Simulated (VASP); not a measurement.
Write the native input for VASP 6.6.1 that does the following.

```
Task                   : single point
Functional             : PBE
Potentials or basis    : VASP PAW PBE potentials, release 64 (Sr_sv, Hg, N)
Cutoff                 : 520 eV
k mesh                 : 4 × 4 × 4
Occupations            : gaussian, width 0.1 eV
Spin                   : no spin polarisation
Dipole correction      : no
Further INCAR settings : ALGO = Normal; EDIFF = 1e-07; NBANDS = 20
```

The structure of SrHgN lies in POSCAR:

```
SrHgN
1.0
    3.9472413400      0.0000000000      0.0000000000
    0.0000000000      3.9743918600      0.0000000000
    0.0000000000      0.0000000000      4.0048270600
Sr Hg N
1 1 1
Direct
    0.5000000000      0.5000000000      0.0000000000
    0.0000000000      0.0000000000      0.0000000000
    0.5000000000      0.5000000000      0.5000000000
```

The cell was generated, and may not be a known phase.

One way to write it, as run:

INCAR

```
ALGO = Normal
EDIFF = 1E-7
ENCUT = 520
GGA = PE
ISIF = 2
ISMEAR = 0
LASPH = T
LCHARG = F
LREAL = F
LWAVE = F
NBANDS = 20
NELM = 100
PREC = Accurate
SIGMA = 0.1
```

KPOINTS

```
k-points
0
Gamma
  4 4 4
```

Potentials or basis: VASP PAW PBE potentials, release 64 (Sr_sv, Hg, N).

Command:

```console
$ cat potpaw_PBE.64/Sr_sv/POTCAR potpaw_PBE.64/Hg/POTCAR potpaw_PBE.64/N/POTCAR > POTCAR
$ mpirun -np 1 vasp_std > vasp.out
```

It gave:

```
Pressure               : 24.6 GPa
Band gap on the k mesh : zero (an odd number of electrons rules out a gap without spin polarisation)
```

Caveat: the k points lie up to 0.40 Å⁻¹ apart, too coarse for converged energies and pressures of a metal; spin-orbit coupling is left out, which moves the levels of the heavy elements.

It took 46 s on 1 thread of Oxide Virtual Turin-like Processor, on a shared host, peak memory 0.16 GiB.
